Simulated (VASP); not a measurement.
Set up this calculation in VASP 6.6.1, as the native input.

- Task: single point
- Functional: PBE
- Potentials or basis: VASP PAW PBE potentials, release 64 (Zn, Se)
- Cutoff: 500 eV
- k mesh: 3 × 3 × 3
- Occupations: gaussian, width 0.2 eV
- Spin: no spin polarisation
- Dipole correction: no
- Further INCAR settings: ALGO = Normal; EDIFF = 1e-06; NBANDS = 37

The structure of ZnSe7 lies in POSCAR:

```
ZnSe7
1.0
    3.9807861129      2.2983079339      3.2230030221
   -3.9807861129      2.2983079339      3.2230030221
    0.0000000000     -4.5966158677      3.2230030221
Zn Se
1 7
Direct
    0.5000000000      0.5000000000      0.5000000000
    0.5000000000      0.5000000000      0.0000000000
    0.0000000000      0.5000000000      0.5000000000
    0.5000000000      0.0000000000      0.5000000000
    0.0000000000      0.0000000000      0.5000000000
    0.5000000000      0.0000000000      0.0000000000
    0.0000000000      0.5000000000      0.0000000000
    0.0000000000      0.0000000000      0.0000000000
```

The cell was generated, and may not be a known phase.

One way to write it, as run:

INCAR

```
SYSTEM = ZnSe7
PREC = Accurate ; ENCUT = 500
EDIFF = 1E-6 ; ISMEAR = 0
SIGMA = 0.2 ; LREAL = .False.
LASPH = .True. ; NELM = 120
ALGO = Normal ; ISIF = 2
LWAVE = .False. ; LCHARG = .True.
GGA = PE ; LELF = .True.
LVHAR = .True. ; NBANDS = 37
GGA_COMPAT = .False.
```

KPOINTS

```
Automatic mesh
0
Gamma
  3 3 3
  0 0 0
```

Potentials or basis: VASP PAW PBE potentials, release 64 (Zn, Se).

Command:

```console
$ cat potpaw_PBE.64/Zn/POTCAR potpaw_PBE.64/Se/POTCAR > POTCAR
$ mpirun -np 1 vasp_std > vasp.out
```

Results of the run:

```json
{
  "Pressure": "-0.3 GPa",
  "Band gap on the k mesh": "zero (bands 27 and 28 overlap by 1.94 eV)"
}
```

Caveat: the k points lie up to 0.37 Å⁻¹ apart, too coarse for converged energies and pressures of a metal.

It took 67 s on 1 thread of Intel Xeon 8481C, on a shared host, peak memory 0.26 GiB.
